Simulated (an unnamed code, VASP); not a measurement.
## Two plane-wave programs on TiO2

```xyz
12
Lattice="6.2346 -1.9083 0.0000 6.2346 1.9083 0.0000 -1.9537 0.0000 6.4123" Properties=species:S:1:pos:R:3 pbc="T T T"
Ti   10.6573    0.0000    1.8570
Ti    1.8807    0.0000    1.8196
Ti   -0.1419    0.0000    4.5553
Ti    8.6348    0.0000    4.5927
O     3.9397    0.0000    1.8813
O     2.0107    0.0000    4.1840
O     8.8686    0.0000    6.3821
O     8.5047    0.0000    2.2283
O    10.5106    0.0000    4.0399
O     1.6468    0.0000    0.0302
O     6.5757    0.0000    4.5309
O     0.0048    0.0000    2.3724
```

Alike in both runs: task single point; functional PBEsol; dispersion D4; k mesh 8 × 8 × 4; occupations fermi-dirac, width 0.05 eV; no spin polarisation.

|  | VASP | unnamed code |
| --- | --- | --- |
| version | VASP 6.6.1 | unnamed code |
| potentials or method | VASP PAW PBE potentials, release 64 (Ti_sv, O) | unnamed-code PAW |
| plane-wave cutoff (eV) | 600 | 420 |
| valence electrons in the cell | 96 | 96 |

```tsv
	VASP	unnamed code	unnamed code less VASP
gap on the k mesh at the Fermi level (eV)	2.56	2.59	+0.020
least direct gap on the mesh (eV)	2.73	2.75	+0.020
pressure (GPa)	-14.2	-14.6	-0.39
traceless stress, the component that is largest in VASP (GPa)	-0.50	-0.59	-0.090
rms of the force components (eV/Å)	0.147	0.166	+0.0188
```

VASP's potentials were made for PBE, not for PBEsol. Atom by atom the forces differ by 0.022 eV/Å (rms over components).

Time and hardware:

|  | VASP | unnamed code |
| --- | --- | --- |
| wall time | not given | 26 s |
| run on | 1 core | 2 threads |
| processor | virtual AMD Turin | Arm Neoverse V2 |
| launch command | `mpirun -np 1 vasp_std > vasp.out` | `dft run input.yaml --threads 2 --pin off --max-ram 5120MiB --backend cpu --events-out ev --progress --plain --runs-dir out` |

Each time is that of a single run on a host shared with other jobs, which can slow it. A time includes anything else that the run computed. The unnamed code was a development build.
